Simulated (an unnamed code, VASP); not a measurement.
## Two plane-wave programs on GaP

```
CELL_PARAMETERS angstrom
0.00000 2.77991 2.77991
2.77991 0.00000 2.77991
2.77991 2.77991 0.00000
ATOMIC_POSITIONS crystal
Ga 0.00000 0.00000 0.00000
P 0.25000 0.25000 0.25000
```

Change from the starting cell: hydrostatic strain +2.0%.

Alike in both runs: task single point; functional r2SCAN; k mesh 8 × 8 × 8; non-collinear spin, spin-orbit coupling.

|  | VASP | unnamed code |
| --- | --- | --- |
| version | VASP 6.6.1 | unnamed code |
| potentials or method | VASP PAW PBE potentials, release 64 (Ga_d, P) | plane waves, PAW |
| plane-wave cutoff (eV) | 520 | 500 |
| occupations | gaussian, width 0.01 eV | fixed |
| valence electrons in the cell | 18 | 18 |

```csv
,VASP,unnamed code,unnamed code less VASP
pressure (GPa),-4.6,-4.6,+0.04
```

VASP's potentials were made for PBE, not for r2SCAN.

Time and hardware:

|  | VASP | unnamed code |
| --- | --- | --- |
| wall time | not given | 23 s |
| run on | 1 core | 2 threads |
| processor | Intel Xeon Platinum 8259CL (Skylake/Cascade Lake) | AMD EPYC 7R13 (Zen 3) |
| GPUs | none | 1 NVIDIA H100 GPU |
| launch command | `mpirun -np 1 vasp_ncl > vasp.out` | not recorded |

Each run was timed once on a shared host, so it is rough. A time includes anything else that the run computed. The unnamed code was a development build.
